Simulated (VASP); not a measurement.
# TiSi2 (Fddd) in VASP: single point with r2SCAN

Aim: the single point of TiSi2 with r2SCAN.

All numbers are computed with VASP 6.6.1; they aren't measurements. Logs are shortened: lines on timing, memory, paths and dates and some standing lists are left out, and cuts for length are marked.

## 1. The cell of the first run

It takes space group Fddd (No. 70, orthorhombic). The conventional cell has a = 4.816 Å, b = 8.305 Å, c = 8.562 Å, α = 90.00°, β = 90.00°, γ = 90.00°. Within 3.4 Å of Ti (site symmetry 222) lie 10 Si at 2.56 to 2.80 Å and 4 Ti at 3.22 Å. Si (site symmetry 2) has 9 Si at 2.53 to 3.22 Å and 5 Ti at 2.56 to 2.80 Å within 3.3 Å.

## 2. Single point, r2SCAN

File POSCAR:

```
TiSi2
1.0
    0.0000000000      4.1522903937      4.2809547241
    2.4081766000      0.0000000000      4.2809547241
    2.4081766000      4.1522903937      0.0000000000
Ti Si
2 4
Direct
    0.7500000000      0.7500000000      0.7500000000
    0.5000000000      0.5000000000      0.5000000000
    0.0874927723      0.4125072277      0.0874927723
    0.4125072277      0.0874927723      0.4125072277
    0.1625072277      0.8374927723      0.1625072277
    0.8374927723      0.1625072277      0.8374927723
```

File INCAR.step1:

```
PREC = Accurate ; ENCUT = 520
ISMEAR = 0 ; SIGMA = 0.1
LREAL = F ; LASPH = T
NELM = 100 ; NBANDS = 29
GGA = PE ; ALGO = Normal
EDIFF = 1E-4 ; LWAVE = T
LCHARG = F
```

File INCAR.step2:

```
PREC = Accurate ; ENCUT = 520
EDIFF = 1E-6 ; ISMEAR = 0
SIGMA = 0.1 ; LREAL = F
LASPH = T ; NELM = 100
ALGO = Normal ; ISIF = 2
LWAVE = F ; LCHARG = F
METAGGA = R2SCAN ; LMIXTAU = T
NBANDS = 29 ; ISTART = 1
```

File KPOINTS:

```
regular mesh
0
Gamma
  10 10 10
```

Potentials or basis: VASP PAW PBE potentials, release 64 (Ti_sv, Si).

The run is started by

```sh
$ cat potpaw_PBE.64/Ti_sv/POTCAR potpaw_PBE.64/Si/POTCAR > POTCAR
$ cp INCAR.step1 INCAR
$ mpirun -np 1 vasp_std > vasp.out
$ cp INCAR.step2 INCAR
$ mpirun -np 1 vasp_std > vasp.out
```

OUTCAR:

```text
PREC = Accurate
   ENCUT = 520
   EDIFF = 1E-6
   ISMEAR = 0
   LREAL = F
   LASPH = T
   NELM = 100
   ISIF = 2
   METAGGA = R2SCAN
   ISTART = 1

 ion  position               nearest neighbor table
   1  0.750  0.750  0.750-   6 2.56   5 2.56   6 2.56   5 2.56   4 2.76   4 2.76   3 2.76   3 2.76
                             3 2.80   4 2.80
   2  0.500  0.500  0.500-   3 2.56   4 2.56   3 2.56   4 2.56   5 2.76   5 2.76   6 2.76   6 2.76
                             5 2.80   6 2.80
   3  0.087  0.413  0.087-   5 2.53   5 2.53   2 2.56   2 2.56   4 2.70   1 2.76   1 2.76   1 2.80
                             4 2.81   4 2.81
   4  0.413  0.087  0.413-   6 2.53   6 2.53   2 2.56   2 2.56   3 2.70   1 2.76   1 2.76   1 2.80
                             3 2.81   3 2.81
   5  0.163  0.837  0.163-   3 2.53   3 2.53   1 2.56   1 2.56   6 2.70   2 2.76   2 2.76   2 2.80
                             6 2.81   6 2.81
   6  0.837  0.163  0.837-   4 2.53   4 2.53   1 2.56   1 2.56   5 2.70   2 2.76   2 2.76   2 2.80
                             5 2.81   5 2.81

  LATTYP: Found a face centered orthorhombic cell.
 ALAT       =     4.8163532000
 B/A-ratio  =     1.7242466328
 C/A-ratio  =     1.7776747453

  Lattice vectors:

 A1 = (   0.0000000000,   4.1522903937,   4.2809547241)
 A2 = (   2.4081766000,   0.0000000000,   4.2809547241)
 A3 = (   2.4081766000,   4.1522903937,   0.0000000000)

Analysis of symmetry for initial positions (statically):
=====================================================================
 Subroutine PRICEL returns:
 Original cell was already a primitive cell.

 Routine SETGRP: Setting up the symmetry group for a
 face centered orthorhombic supercell.

 Subroutine GETGRP returns: Found  8 space group operations
 (whereof  4 operations were pure point group operations)
 out of a pool of  8 trial point group operations.

The static configuration has the point symmetry D_2 .
 The point group associated with its full space group is D_2h.

Analysis of symmetry for dynamics (positions and initial velocities):
=====================================================================
 Subroutine PRICEL returns:
 Original cell was already a primitive cell.

 Routine SETGRP: Setting up the symmetry group for a
 face centered orthorhombic supercell.

 Subroutine GETGRP returns: Found  8 space group operations
 (whereof  4 operations were pure point group operations)
 out of a pool of  8 trial point group operations.

The dynamic configuration has the point symmetry D_2 .
 The point group associated with its full space group is D_2h.

[... 111 lines left out ...]
   NFREE  =      0    steps in history (QN), initial steepest desc. (CG)
   ISIF   =      2    stress and relaxation
   ISYM   =      2    0-nonsym 1-usesym 2-fastsym
   POTIM  = 0.5000    time-step for ionic-motion
   TEBEG  =    0.0;   TEEND  =   0.0 temperature during run
   PSTRESS=    0.0 pullay stress
   NELECT =      40.0000    total number of electrons
   NUPDOWN=      -1.0000    fix difference up-down
   EMIN   =  10.00;   EMAX   =-10.00  energy-range for DOS
   EFERMI =   0.00;   METHOD = LEGACY
   ISMEAR =     0;   SIGMA  =   0.10  broadening in eV -4-tet -1-fermi 0-gaus
   EFERMI_NEDOS =   21; number of points for ismear=-14 and -15
   IALGO  =     38    algorithm
   IMIX   =      4    mixing-type and parameters
     AMIX     =   0.40;   BMIX     =  1.00
     AMIX_MAG =   1.60;   BMIX_MAG =  1.00
  volume/ion in A,a.u.               =      14.27        96.29
  Fermi-wavevector in a.u.,A,eV,Ry     =   1.270318  2.400554 21.955843  1.613709
  Thomas-Fermi vector in A             =   2.403312
   LORBIT       =      0    0 simple, 1 ext, 2 COOP (PROOUT), +10 PAW based schemes
   METAGGA = R2SCAN    functional components
   LHFCALC =     F    Hartree Fock is set to
   AEXX    =    0.0000 exact exchange contribution
   IVDW    =     0    specifies the selected vdW correction
   LEPSILON=     F    determine dielectric tensor
   LRPA    =     F    only Hartree local field effects (RPA)
 non-spin polarized calculation
 Gauss-broadening in eV      SIGMA  =   0.10
  energy-cutoff  :      520.00
  volume of cell :       85.61
 maximum number of plane-waves:      2326
 NGX is ok and might be reduce to    48

 number of electron      39.9999997 magnetization

 Free energy of the ion-electron system (eV)
  ---------------------------------------------------
  ext. energy  EPLUGINS =         0.00000000
  ---------------------------------------------------
  free energy    TOTEN  =       -64.10810697 eV

  energy without entropy =      -64.09781899  energy(sigma->0) =      -64.10296298

 E-fermi :   9.9793     XC(G=0): -12.4695

 val. band max:        9.9787358311   @ k =  -0.4000   0.3000   0.3000
 cond. band min:       9.9869255756   @ k =  -0.2000   0.1000   0.2000
 fundamental gap:      0.0081897445
 Fermi energy:         9.9792921312

 k-point     1 :       0.0000    0.0000    0.0000
  band No.  band energies     occupation
      1     -48.7277      2.00000
      2     -48.6999      2.00000
      3     -24.0562      2.00000
      4     -24.0473      2.00000
      5     -23.9706      2.00000
      6     -23.9563      2.00000
[... 757 lines left out ...]
     28      14.1349      0.00000
     29      14.2940      0.00000

 [... further k-points ...]

------------------------ aborting loop because EDIFF is reached ----------------------------------------

  FORCE on cell =-STRESS in cart. coord.  units (eV):
  Direction    XX          YY          ZZ          XY          YZ          ZX
  --------------------------------------------------------------------------------------
  -------------------------------------------------------------------------------------
  Total       -1.4294663     -1.4358319     -1.4829397      0.0000000      0.0000000      0.0000000
  in kB      -26.7508647    -26.8699896    -27.7515599      0.0000000      0.0000000      0.0000000
  external PRESSURE =     -27.1241380 kB  Pullay stress =       0.0000000 kB

 VOLUME and BASIS-vectors are now :
 -----------------------------------------------------------------------------
  energy-cutoff  :      520.00
  volume of cell :       85.61
      direct lattice vectors                 reciprocal lattice vectors
     0.000000000  4.152290394  4.280954724    -0.207625969  0.120415470  0.116796377
     2.408176600  0.000000000  4.280954724     0.207625969 -0.120415470  0.116796377
     2.408176600  4.152290394  0.000000000     0.207625969  0.120415470 -0.116796377

 POSITION                                       TOTAL-FORCE (eV/Angst)
 -----------------------------------------------------------------------------------
      3.61226      6.22844      6.42143        -0.000000      0.000000      0.000000
      2.40818      4.15229      4.28095         0.000000      0.000000      0.000000
      1.20409      0.72659      2.14048         0.000000      0.009048     -0.000000
      1.20409      3.42570      2.14048         0.000000     -0.009048     -0.000000
      2.40818      1.34955      4.28095        -0.000000     -0.009048      0.000000
      2.40818      6.95503      4.28095        -0.000000      0.009048      0.000000
 -----------------------------------------------------------------------------------
    total drift:                               -0.000000     -0.000000     -0.000000

  FREE ENERGIE OF THE ION-ELECTRON SYSTEM (eV)
  ---------------------------------------------------
  free  energy   TOTEN  =       -64.1081069659 eV

  energy  without entropy=      -64.0978189936  energy(sigma->0) =      -64.10296298
```

It took 24 min on 1 thread of Intel Xeon Platinum 8488C (Sapphire Rapids), shared host; peak memory 0.51 GiB.

Results:

* Free energy: -64.1081 eV
* Pressure: -2.7 GPa
* Largest force: 0.009 eV/Å
* Band gap on the k mesh: zero (bands 20 and 21 overlap by 1.96 eV)

Forces in eV/Å, atoms in the order of the input:
```
Ti   0.000  0.000  0.000
Ti   0.000  0.000  0.000
Si   0.000  0.009  0.000
Si   0.000 -0.009  0.000
Si   0.000 -0.009  0.000
Si   0.000  0.009  0.000
```

Levels at points of the mesh, in eV from the Fermi level:
| k point | band 17 | band 18 | band 19 | band 20 | band 21 | band 22 | band 23 | band 24 |
| --- | --- | --- | --- | --- | --- | --- | --- | --- |
| (0.00, 0.00, 0.00) | -2.39 | -2.34 | -2.02 | -1.56 | -0.97 | 2.21 | 3.28 | 3.50 |
| (0.50, 0.00, 0.00) | -2.02 | -1.10 | -0.01 | 0.17 | 1.00 | 1.45 | 1.74 | 2.33 |
| (0.50, 0.50, 0.00) | -1.78 | -1.78 | -1.04 | -1.04 | 0.83 | 0.83 | 3.34 | 3.34 |
| (0.50, 0.00, 0.50) | -2.48 | -2.48 | -0.92 | -0.92 | 1.35 | 1.35 | 3.47 | 3.47 |
| (0.00, 0.50, 0.50) | -1.16 | -1.16 | -0.72 | -0.72 | 0.91 | 0.91 | 2.40 | 2.40 |

Caveat: the PAW data sets were made with another functional, which shifts forces and pressure a little.
